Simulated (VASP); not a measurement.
Set up this calculation in VASP 6.6.1, as the native input.

| Item | Value |
| --- | --- |
| Task | single point |
| Functional | LDA |
| Potentials or basis | VASP PAW PBE potentials, release 64 (Er, H) |
| Cutoff | 600 eV |
| k mesh | 10 × 10 × 10 |
| Occupations | fermi-dirac, width 0.1 eV |
| Spin | collinear spin, ferromagnetic start |
| Starting moments | [2.1, 0.0] μB |
| Dipole correction | no |
| Further INCAR settings | ALGO = Normal; EDIFF = 1e-06; NBANDS = 22 |

The structure of ErH lies in POSCAR:

```
ErH
1.0
    0.0000000000      2.4358500000      2.4358500000
    2.4358500000      0.0000000000      2.4358500000
    2.4358500000      2.4358500000      0.0000000000
Er H
1 1
Direct
    0.0000000000      0.0000000000      0.0000000000
    0.5000000000      0.5000000000      0.5000000000
```

One way to write it, as run:

INCAR

```
SYSTEM = ErH
ALGO = Normal ; EDIFF = 1E-6
ENCUT = 600 ; GGA = CA
GGA_COMPAT = .False. ; ISIF = 2
ISMEAR = -1 ; ISPIN = 2
LASPH = .True. ; LCHARG = .True.
LELF = .True. ; LMAXMIX = 6
LORBIT = 11 ; LREAL = .False.
LVHAR = .True. ; LWAVE = .False.
MAGMOM = 2.1 0 ; NBANDS = 22
NELM = 200 ; PREC = Accurate
SIGMA = 0.1
```

KPOINTS

```
k-points
0
Gamma
  10 10 10
  0 0 0
```

Potentials or basis: VASP PAW PBE potentials, release 64 (Er, H).

The run is started by

```bash
$ cat potpaw_PBE.64/Er/POTCAR potpaw_PBE.64/H/POTCAR > POTCAR
$ mpirun -np 1 vasp_std > vasp.out
```

Results of the run:

* Pressure: -4.0 GPa
* Net moment: 2.33 μB per cell
* Site moments: Er +2.35; H -0.00 μB
* Valence electrons inside the program's atomic spheres: Er 19.71; H 0.50

Caveat: the magnetic or orbital state may not be the lowest; the cell stands under tension; the PAW data sets were made with another functional, which shifts forces and pressure a little.

Run time: 5.8 min on 1 thread of Intel Xeon 8481C (shared host), peak memory 0.21 GiB.
